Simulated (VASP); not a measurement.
Write the native input for VASP 6.6.1 that does the following.

* Task: single point
* Functional: PBE
* Potentials or basis: VASP PAW PBE potentials, release 64 (Ca_sv, O)
* Cutoff: 520 eV
* k mesh: 9 × 9 × 3
* Occupations: gaussian, width 0.02 eV
* Spin: no spin polarisation
* Dipole correction: no
* Further INCAR settings: ALGO = Normal; EDIFF = 1e-06; NBANDS = 51

The structure of CaO lies in POSCAR:

```
CaO
1.0
    3.3830313580      0.0000000000      0.0000000000
   -1.6915156790      2.9297910979      0.0000000000
    0.0000000000      0.0000000000     14.2315404682
Ca O
5 5
Direct
    0.0000000000      0.0000000000      0.0000000000
    0.3333333333      0.6666666667      0.1969628132
    0.6666666667      0.3333333333      0.3977331374
    0.3333333333      0.6666666667      0.6022668626
    0.6666666667      0.3333333333      0.8030371868
    0.6666666667      0.3333333333      0.0984789515
    0.0000000000      0.0000000000      0.2952313717
    0.0000000000      0.0000000000      0.5000000000
    0.0000000000      0.0000000000      0.7047686283
    0.3333333333      0.6666666667      0.9015210485
```

These files were run (other wordings do the same):

INCAR

```
SYSTEM = CaO
PREC = Accurate
ENCUT = 520
EDIFF = 1E-6
ISMEAR = 0
SIGMA = 0.02
LREAL = .False.
LASPH = .True.
NELM = 80
ALGO = Normal
ISIF = 2
LWAVE = .False.
LCHARG = .False.
GGA = PE
NBANDS = 51
```

KPOINTS

```
Automatic mesh
0
Gamma
  9 9 3
  0 0 0
```

Potentials or basis: VASP PAW PBE potentials, release 64 (Ca_sv, O).

Launch:

```bash
$ cat potpaw_PBE.64/Ca_sv/POTCAR potpaw_PBE.64/O/POTCAR > POTCAR
$ mpirun -np 1 vasp_std > vasp.out
```

It gave:

The pressure is 0.6 GPa. The largest force is 0.005 eV/Å. The band gap on the k mesh is 3.46 eV (least direct gap 3.77 eV).

It took 3 min on 1 thread of Intel(R) Xeon(R) 6975P-C (Granite Rapids), with other jobs on the host, peak memory 0.35 GiB.
